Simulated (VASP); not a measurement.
# FeCo (Wairauite) (Pm-3m) in VASP: further runs

The runs below take FeCo (Wairauite) through single point, with PBE.

All numbers are computed with VASP 6.6.1; they aren't measurements. Logs are shortened: lines on timing, memory, paths and dates and some standing lists are left out, and cuts for length are marked.

### Step 1. The cell of the first run

The structure is cubic, space group Pm-3m (No. 221). The conventional cell has a = 2.758 Å, b = 2.758 Å, c = 2.758 Å, α = 90.00°, β = 90.00°, γ = 90.00°. Fe (site symmetry m-3m) has 8 Co at 2.39 Å and 6 Fe at 2.76 Å within 3.2 Å. Co (site symmetry m-3m) has 8 Fe at 2.39 Å and 6 Co at 2.76 Å within 3.2 Å.

### Step 2. Single point, PBE

INCAR reads:

```
PREC     = Accurate       # precision mode
ENCUT    = 600            # plane-wave cutoff, eV
EDIFF    = 1E-6           # SCF threshold, eV
ISMEAR   = 0              # smearing method
SIGMA    = 0.05           # smearing width, eV
LREAL    = F              # projectors in reciprocal space
LASPH    = T              # aspherical terms in the spheres
NELM     = 120            # most SCF steps
ALGO     = Normal         # electronic algorithm
ISIF     = 2              # what is computed and relaxed
LWAVE    = F              # write WAVECAR
LCHARG   = F              # write CHGCAR
GGA      = PE             # functional
NBANDS   = 16             # bands
GGA_COMPAT= F
```

KPOINTS reads:

```
Automatic mesh
0
Gamma
  16 16 16
```

POSCAR reads:

```
FeCo
1.0
    2.7584031718      0.0000000000      0.0000000000
    0.0000000000      2.7584031718      0.0000000000
    0.0000000000      0.0000000000      2.7584031718
Fe Co
1 1
Direct
    0.5000000000      0.5000000000      0.5000000000
    0.0000000000      0.0000000000      0.0000000000
```

Potentials or basis: VASP PAW PBE potentials, release 64 (Fe, Co).

Started as:

```sh
cat potpaw_PBE.64/Fe/POTCAR potpaw_PBE.64/Co/POTCAR > POTCAR
mpirun -np 1 vasp_std > vasp.out
```

OUTCAR:

```text
PREC = Accurate
   ENCUT = 600
   EDIFF = 1E-6
   ISMEAR = 0
   LREAL = F
   LASPH = T
   NELM = 120
   ISIF = 2
   GGA = PE

 ion  position               nearest neighbor table
   1  0.500  0.500  0.500-   2 2.39   2 2.39   2 2.39   2 2.39   2 2.39   2 2.39   2 2.39   2 2.39

   2  0.000  0.000  0.000-   1 2.39   1 2.39   1 2.39   1 2.39   1 2.39   1 2.39   1 2.39   1 2.39

  LATTYP: Found a simple cubic cell.
 ALAT       =     2.7584031718

  Lattice vectors:

 A1 = (   2.7584031718,   0.0000000000,   0.0000000000)
 A2 = (   0.0000000000,   2.7584031718,   0.0000000000)
 A3 = (   0.0000000000,   0.0000000000,   2.7584031718)

Analysis of symmetry for initial positions (statically):
=====================================================================
 Subroutine PRICEL returns:
 Original cell was already a primitive cell.

 Routine SETGRP: Setting up the symmetry group for a
 simple cubic supercell.

 Subroutine GETGRP returns: Found 48 space group operations
 (whereof 48 operations were pure point group operations)
 out of a pool of 48 trial point group operations.

The static configuration has the point symmetry O_h .

Analysis of symmetry for dynamics (positions and initial velocities):
=====================================================================
 Subroutine PRICEL returns:
 Original cell was already a primitive cell.

 Routine SETGRP: Setting up the symmetry group for a
 simple cubic supercell.

 Subroutine GETGRP returns: Found 48 space group operations
 (whereof 48 operations were pure point group operations)
 out of a pool of 48 trial point group operations.

The dynamic configuration has the point symmetry O_h .

 Subroutine INISYM returns: Found 48 space group operations
 (whereof 48 operations are pure point group operations),
 and found     1 'primitive' translations

----------------------------------------------------------------------------------------

                                     Primitive cell

  volume of cell :      20.9881

  direct lattice vectors                    reciprocal lattice vectors
     2.758403172  0.000000000  0.000000000     0.362528585  0.000000000  0.000000000
     0.000000000  2.758403172  0.000000000     0.000000000  0.362528585  0.000000000
     0.000000000  0.000000000  2.758403172     0.000000000  0.000000000  0.362528585

  length of vectors
     2.758403172  2.758403172  2.758403172     0.362528585  0.362528585  0.362528585

  position of ions in fractional coordinates (direct lattice)
     0.500000000  0.500000000  0.500000000
     0.000000000  0.000000000  0.000000000

  ion indices of the primitive-cell ions
   primitive index   ion index
                 1           1
                 2           2

----------------------------------------------------------------------------------------

 KPOINTS: Automatic mesh

Automatic generation of k-mesh.
 Grid dimensions read from file:
 generate k-points for:   16   16   16

 Generating k-lattice:

  Cartesian coordinates                     Fractional coordinates (reciprocal lattice)
     0.022658037  0.000000000  0.000000000     0.062500000  0.000000000  0.000000000
     0.000000000  0.022658037  0.000000000     0.000000000  0.062500000  0.000000000
     0.000000000  0.000000000  0.022658037     0.000000000  0.000000000  0.062500000

  Length of vectors
     0.022658037  0.022658037  0.022658037

  Shift w.r.t. Gamma in fractional coordinates (k-lattice)
     0.000000000  0.000000000  0.000000000

 Subroutine IBZKPT returns following result:
 ===========================================

 Found    165 irreducible k-points:

 Following reciprocal coordinates:
            Coordinates               Weight
  0.000000  0.000000  0.000000      1.000000
  0.062500  0.000000  0.000000      6.000000
  0.125000  0.000000  0.000000      6.000000
  0.187500  0.000000  0.000000      6.000000
  0.250000  0.000000  0.000000      6.000000
  0.312500  0.000000  0.000000      6.000000
[... 16 lines left out ...]
  0.437500  0.125000  0.000000     24.000000
  0.500000  0.125000  0.000000     12.000000
 [... further k-points ...]
   k-points           NKPTS =    165   k-points in BZ     NKDIM =    165   number of bands    NBANDS=     16
   number of dos      NEDOS =    301   number of ions     NIONS =      2
   total plane-waves  NPLWV =  13824
   dimension x,y,z NGX =    24 NGY =   24 NGZ =   24
   dimension x,y,z NGXF=    48 NGYF=   48 NGZF=   48
   ions per type =               1   1
   NGX,Y,Z   is equivalent  to a cutoff of  14.46, 14.46, 14.46 a.u.
   NGXF,Y,Z  is equivalent  to a cutoff of  28.93, 28.93, 28.93 a.u.
 SYSTEM =  unknown system
   PREC   = accura    normal or accurate (medium, high low for compatibility)
   ISTART =      0    job   : 0-new  1-cont  2-samecut
   ICHARG =      2    charge: 1-file 2-atom 10-const
   ISPIN  =      1    spin polarized calculation?
   LNONCOLLINEAR =      F non collinear calculations
   LSORBIT =      F    spin-orbit coupling
   LASPH  =      T    aspherical Exc in radial PAW
   ENCUT  =  600.0 eV  44.10 Ry    6.64 a.u.   5.51  5.51  5.51*2*pi/ulx,y,z
   NELM   =    120;   NELMIN=  2; NELMDL= -5     # of ELM steps
   EDIFF  = 0.1E-05   stopping-criterion for ELM
   LREAL  =      F    real-space projection
   EDIFFG = 0.1E-04   stopping-criterion for IOM
   NSW    =      0    number of steps for IOM
   IBRION =     -1    ionic relax: 0-MD 1-quasi-New 2-CG
   NFREE  =      0    steps in history (QN), initial steepest desc. (CG)
   ISIF   =      2    stress and relaxation
   ISYM   =      2    0-nonsym 1-usesym 2-fastsym
   POTIM  = 0.5000    time-step for ionic-motion
   TEBEG  =    0.0;   TEEND  =   0.0 temperature during run
   PSTRESS=    0.0 pullay stress
   NELECT =      17.0000    total number of electrons
   NUPDOWN=      -1.0000    fix difference up-down
   EMIN   =  10.00;   EMAX   =-10.00  energy-range for DOS
   EFERMI =   0.00;   METHOD = LEGACY
   ISMEAR =     0;   SIGMA  =   0.05  broadening in eV -4-tet -1-fermi 0-gaus
   EFERMI_NEDOS =   21; number of points for ismear=-14 and -15
   IALGO  =     38    algorithm
   IMIX   =      4    mixing-type and parameters
     AMIX     =   0.40;   BMIX     =  1.00
     AMIX_MAG =   1.60;   BMIX_MAG =  1.00
  volume/ion in A,a.u.               =      10.49        70.82
  Fermi-wavevector in a.u.,A,eV,Ry     =   1.526043  2.883803 31.685340  2.328807
  Thomas-Fermi vector in A             =   2.634130
   LORBIT       =      0    0 simple, 1 ext, 2 COOP (PROOUT), +10 PAW based schemes
   GGA     = PE    functional components
   LHFCALC =     F    Hartree Fock is set to
   AEXX    =    0.0000 exact exchange contribution
   IVDW    =     0    specifies the selected vdW correction
   LEPSILON=     F    determine dielectric tensor
   LRPA    =     F    only Hartree local field effects (RPA)
 non-spin polarized calculation
 Gauss-broadening in eV      SIGMA  =   0.05
  energy-cutoff  :      600.00
  volume of cell :       20.99
 maximum number of plane-waves:       739
 NGX is ok and might be reduce to    24
   NGX = 11   NGY = 11   NGZ = 11

 number of electron      17.0000000 magnetization

 Free energy of the ion-electron system (eV)
  ---------------------------------------------------
  ext. energy  EPLUGINS =         0.00000000
  ---------------------------------------------------
  free energy    TOTEN  =       -14.32741078 eV

  energy without entropy =      -14.31731292  energy(sigma->0) =      -14.32236185

 E-fermi :   8.6225     XC(G=0): -13.6143

 val. band max:        8.6223864146   @ k =   0.5000   0.3750   0.1875
 cond. band min:       8.6227297026   @ k =   0.5000   0.4375   0.1250
 fundamental gap:      0.0003432880
 Fermi energy:         8.6225152255

 k-point     1 :       0.0000    0.0000    0.0000
  band No.  band energies     occupation
      1      -0.2705      2.00000
      2       4.1638      2.00000
      3       4.1638      2.00000
      4       6.8201      2.00000
      5       6.8201      2.00000
      6       6.8201      2.00000
[... 8 lines left out ...]
     15      25.3334      0.00000
     16      25.3334      0.00000

 k-point     2 :       0.0625    0.0000    0.0000
  band No.  band energies     occupation
      1      -0.1848      2.00000
      2       4.2000      2.00000
      3       4.2029      2.00000
      4       6.8182      2.00000
      5       6.8182      2.00000
      6       6.8439      2.00000
[... 8 lines left out ...]
     15      25.3543      0.00000
     16      25.7780      0.00000

 k-point     3 :       0.1250    0.0000    0.0000
  band No.  band energies     occupation
      1       0.0696      2.00000
      2       4.3012      2.00000
      3       4.3190      2.00000
      4       6.8144      2.00000
      5       6.8144      2.00000
      6       6.9143      2.00000
[... 8 lines left out ...]
     15      25.4182      0.00000
     16      26.6184      0.00000

 k-point     4 :       0.1875    0.0000    0.0000
  band No.  band energies     occupation
      1       0.4838      2.00000
      2       4.4454      2.00000
      3       4.5087      2.00000
      4       6.8154      2.00000
      5       6.8154      2.00000
      6       7.0287      2.00000
[... 8 lines left out ...]
     15      25.5290      0.00000
     16      27.2905      0.00000
[... 324 lines left out ...]
 k-point    22 :       0.3750    0.1250    0.0000
  band No.  band energies     occupation
      1       2.6937      2.00000
      2       4.7359      2.00000
      3       5.4898      2.00000
      4       6.5496      2.00000
      5       6.6104      2.00000
      6       7.2629      2.00000
[... 8 lines left out ...]
     15      25.8483      0.00000
     16      27.0734      0.00000

 k-point    23 :       0.4375    0.1250    0.0000
  band No.  band energies     occupation
      1       3.4009      2.00000
      2       4.4854      2.00000
      3       5.8252      2.00000
      4       6.4389      2.00000
      5       6.6411      2.00000
      6       7.0119      2.00000
[... 8 lines left out ...]
     15      25.6248      0.00000
     16      27.5132      0.00000

 k-point    24 :       0.5000    0.1250    0.0000
  band No.  band energies     occupation
      1       3.9897      2.00000
      2       4.0611      2.00000
      3       6.0997      2.00000
      4       6.2172      2.00000
      5       6.7507      2.00000
      6       6.8461      2.00000
[... 8 lines left out ...]
     15      26.9152      0.00000
     16      27.2104      0.00000

 [... further k-points ...]

------------------------ aborting loop because EDIFF is reached ----------------------------------------

  FORCE on cell =-STRESS in cart. coord.  units (eV):
  Direction    XX          YY          ZZ          XY          YZ          ZX
  --------------------------------------------------------------------------------------
  -------------------------------------------------------------------------------------
  Total       -0.0257369     -0.0257369     -0.0257369      0.0000000      0.0000000     -0.0000000
  in kB       -1.9646901     -1.9646901     -1.9646901      0.0000000      0.0000000     -0.0000000
  external PRESSURE =      -1.9646901 kB  Pullay stress =       0.0000000 kB

 VOLUME and BASIS-vectors are now :
 -----------------------------------------------------------------------------
  energy-cutoff  :      600.00
  volume of cell :       20.99
      direct lattice vectors                 reciprocal lattice vectors
     2.758403172  0.000000000  0.000000000     0.362528585  0.000000000  0.000000000
     0.000000000  2.758403172  0.000000000     0.000000000  0.362528585  0.000000000
     0.000000000  0.000000000  2.758403172     0.000000000  0.000000000  0.362528585

 POSITION                                       TOTAL-FORCE (eV/Angst)
 -----------------------------------------------------------------------------------
      1.37920      1.37920      1.37920         0.000000      0.000000      0.000000
      0.00000      0.00000      0.00000         0.000000      0.000000      0.000000
 -----------------------------------------------------------------------------------
    total drift:                                0.000000      0.000000     -0.000000

  FREE ENERGIE OF THE ION-ELECTRON SYSTEM (eV)
  ---------------------------------------------------
  free  energy   TOTEN  =       -14.3274107827 eV

  energy  without entropy=      -14.3173129152  energy(sigma->0) =      -14.32236185
```

Run time: 88 s. Hardware: 1 thread of Intel Xeon 8259CL, shared host; peak memory 0.2 GiB.

What came out:

| Quantity | Value |
| --- | --- |
| Free energy | -14.3274 eV |
| Pressure | -0.2 GPa |

Caveat: the run has no spin polarisation. Spin polarisation is off, so any magnetic state and its effect on volume and gap are missing.

### Step 3. Single point, PBE

This run uses another cell than the first one, of 10.52 Å³/atom, 1.002 times its volume.

INCAR reads:

```
  PREC = Accurate
  ENCUT = 600
  EDIFF = 1E-6
  ISMEAR = 0
  SIGMA = 0.05
  LREAL = False
  LASPH = True
  NELM = 120
  ALGO = Normal
  ISIF = 2
  LWAVE = False
  LCHARG = False
  GGA = PE
  NBANDS = 16
  GGA_COMPAT = False
```

KPOINTS is that of step 2.

POSCAR reads:

```
FeCo
1.0
    2.7605023503      0.0000000000      0.0000000000
    0.0000000000      2.7605023503      0.0000000000
    0.0000000000      0.0000000000      2.7605023503
Fe Co
1 1
Direct
    0.5000000000      0.5000000000      0.5000000000
    0.0000000000      0.0000000000      0.0000000000
```

Potentials or basis: VASP PAW PBE potentials, release 64 (Fe, Co).

Started as:

```sh
cat potpaw_PBE.64/Fe/POTCAR potpaw_PBE.64/Co/POTCAR > POTCAR
mpirun -np 1 vasp_std > vasp.out
```

It took 91 s on 1 thread of Intel Xeon 8259CL, shared host; peak memory 0.2 GiB.

The run converged. Its results:

```yaml
Free_energy: -14.3273 eV
Pressure: -0.8 GPa
```

Levels at points of the mesh, in eV from the Fermi level:
| k point | band 4 | band 5 | band 6 | band 7 | band 8 | band 9 | band 10 | band 11 | band 12 | band 13 |
| --- | --- | --- | --- | --- | --- | --- | --- | --- | --- | --- |
| (0.00, 0.00, 0.00) | -1.80 | -1.80 | -1.80 | -0.14 | -0.14 | 0.87 | 0.87 | 0.87 | 10.47 | 10.47 |
| (0.50, 0.00, 0.00) | -2.24 | -1.49 | -1.49 | -1.18 | -1.18 | -0.72 | -0.26 | 0.77 | 1.33 | 17.99 |
| (0.50, 0.50, 0.00) | -3.00 | -0.26 | -0.16 | -0.08 | 0.35 | 0.48 | 0.48 | 1.15 | 1.15 | 8.10 |
| (0.50, 0.50, 0.50) | -2.92 | -2.92 | -2.92 | -0.12 | -0.12 | 0.39 | 0.39 | 9.20 | 9.20 | 9.20 |

Caveat: the run has no spin polarisation. Spin polarisation is off, so any magnetic state and its effect on volume and gap are missing.
